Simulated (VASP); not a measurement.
Write the native input for VASP 6.6.1 that does the following.

```yaml
Task: single point
Functional: PBEsol
Potentials_or_basis: VASP PAW PBE potentials, release 64 (Sr_sv, Cl)
Cutoff: 500 eV
k_mesh: 2 × 2 × 2
Occupations: gaussian, width 0.01 eV
Spin: no spin polarisation
Dipole_correction: no
Further_INCAR_settings: ALGO = Normal; EDIFF = 1e-06; NBANDS = 19
```

The structure of SrCl2 lies in POSCAR:

```
SrCl2
1.0
    2.0857437711      1.2042047277      6.1350482906
   -2.0857437711      1.2042047277      6.1350482906
    0.0000000000     -2.4084094554      6.1350482906
Sr Cl
1 2
Direct
    0.0002014277      0.0002014277      0.0002014277
    0.4227725669      0.4227725669      0.4227725669
    0.2436926721      0.2436926721      0.2436926721
```

The input as run:

INCAR

```
PREC = Accurate
ENCUT = 500
EDIFF = 1E-6
ISMEAR = 0
SIGMA = 0.01
LREAL = False
LASPH = True
NELM = 120
ALGO = Normal
ISIF = 2
LWAVE = False
LCHARG = False
GGA = PS
NBANDS = 19
GGA_COMPAT = False
```

KPOINTS

```
Automatic mesh
0
Gamma
  2 2 2
```

Potentials or basis: VASP PAW PBE potentials, release 64 (Sr_sv, Cl).

Run with:

```sh
$ cat potpaw_PBE.64/Sr_sv/POTCAR potpaw_PBE.64/Cl/POTCAR > POTCAR
$ mpirun -np 1 vasp_std > vasp.out
```

Results of the run:

| Property | Result |
| --- | --- |
| Pressure | -0.2 GPa |
| Largest force | 0.200 eV/Å |
| Band gap on the k mesh | 4.16 eV |

Caveat: the k points lie up to 0.89 Å⁻¹ apart; the PAW data sets were made with another functional, which shifts forces and pressure a little.

Run time: 28 s on 1 thread of Intel Xeon 8481C (shared host), peak memory 0.31 GiB.
